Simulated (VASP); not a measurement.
## TePb: single point with PBE

The system is TePb.

```
Pb Te
1.0
     0.00000    3.23772    3.23772
     3.23772    0.00000    3.23772
     3.23772    3.23772    0.00000
Pb Te
1 1
Direct
  0.50000 0.50000 0.50000
  0.00000 0.00000 0.00000
```

```
Program                : VASP 6.6.1
Task                   : single point
Functional             : PBE
Potentials or basis    : VASP PAW PBE potentials, release 64 (Pb_d, Te)
Cutoff                 : 500 eV
k mesh                 : 10 × 10 × 10
Occupations            : gaussian, width 0.05 eV
Spin                   : no spin polarisation
Dipole correction      : no
Further INCAR settings : ALGO = Normal; EDIFF = 1e-06; NBANDS = 17
```

- Pressure: 1.8 GPa
- Band gap on the k mesh: 0.75 eV

Levels at points of the mesh, in eV from the valence-band top:
| k point | band 7 | band 8 | band 9 | band 10 | band 11 | band 12 | band 13 | band 14 |
| --- | --- | --- | --- | --- | --- | --- | --- | --- |
| (0.00, 0.00, 0.00) | -5.61 | -1.32 | -1.32 | -1.32 | 4.07 | 4.07 | 4.07 | 5.81 |
| (0.50, 0.00, 0.00) | -8.55 | -0.87 | -0.87 | 0.00 | 0.75 | 1.29 | 1.29 | 8.39 |
| (0.50, 0.50, 0.00) | -7.28 | -4.45 | -2.76 | -2.76 | 3.32 | 5.45 | 5.45 | 6.67 |

Wall time 56 s on 1 thread of Intel Xeon 8481C, on a shared host, peak memory 0.23 GiB.

Caveat: spin-orbit coupling is left out, which moves the levels of the heavy elements. A k mesh can miss the band edges.
